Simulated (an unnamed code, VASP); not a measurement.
## Two plane-wave programs on PtSe2

```
CELL_PARAMETERS angstrom
3.72400 0.00000 0.00000
-1.86200 3.22508 0.00000
0.00000 0.00000 5.06200
ATOMIC_POSITIONS crystal
Pt 0.00000 0.00000 0.00000
Se 0.66667 0.33333 0.75000
Se 0.33333 0.66667 0.25000
```

Alike in both runs: task relaxation of cell and atoms; functional RPBE; k mesh 8 × 8 × 5; occupations fermi-dirac, width 0.05 eV; no spin polarisation.

|  | VASP | unnamed code |
| --- | --- | --- |
| version | VASP 6.6.1 | unnamed code |
| potentials or method | VASP PAW PBE potentials, release 64 (Pt, Se) | unnamed-code PAW |
| plane-wave cutoff (eV) | 600 | 420 |
| valence electrons in the cell | 22 | 50 |

The unnamed code gave:

| Item | Value |
| --- | --- |
| gap on the k mesh at the Fermi level, each at its own relaxed structure (eV) | 1.28 |
| relaxed volume (Å³/atom) | 32.83 |
| relaxed cell length with the largest relative difference (Å) | 7.967 |

Question: Estimate VASP's values.

Answer: gap on the k mesh at the Fermi level, each at its own relaxed structure (eV): 1.23; relaxed volume (Å³/atom): 31.77; relaxed cell length with the largest relative difference (Å): 7.710.

VASP's potentials were made for PBE, not for RPBE. VASP's potentials hold 22 valence electrons a cell and the unnamed code's 50, so a difference there can come from the potentials and not from the codes.

Spin-orbit coupling is off throughout. Noted on VASP's run: the volume moved by over 15 %. Noted on the unnamed code's run: the volume moved by over 15 %; odd divisions of the mesh miss points on the zone boundary, where band edges often lie, so the gap on the mesh can be too wide; the plane-wave basis is chosen anew once the cell has moved, so the energies of steps on either side of that aren't comparable.

Cost of the runs:

- unnamed code: 222 s of wall time on 2 threads of an Intel Xeon at 2.5 GHz (Skylake/Cascade Lake), started by `dft run input.yaml --threads 2 --pin off --max-ram 5632MiB --backend cpu --events-out ev --progress --plain --runs-dir out`.

Each run was timed once on a shared host, so it is rough. The unnamed code's time covers its whole relaxation, of 24 steps. The unnamed code was a development build. These times show the scale of the cost.
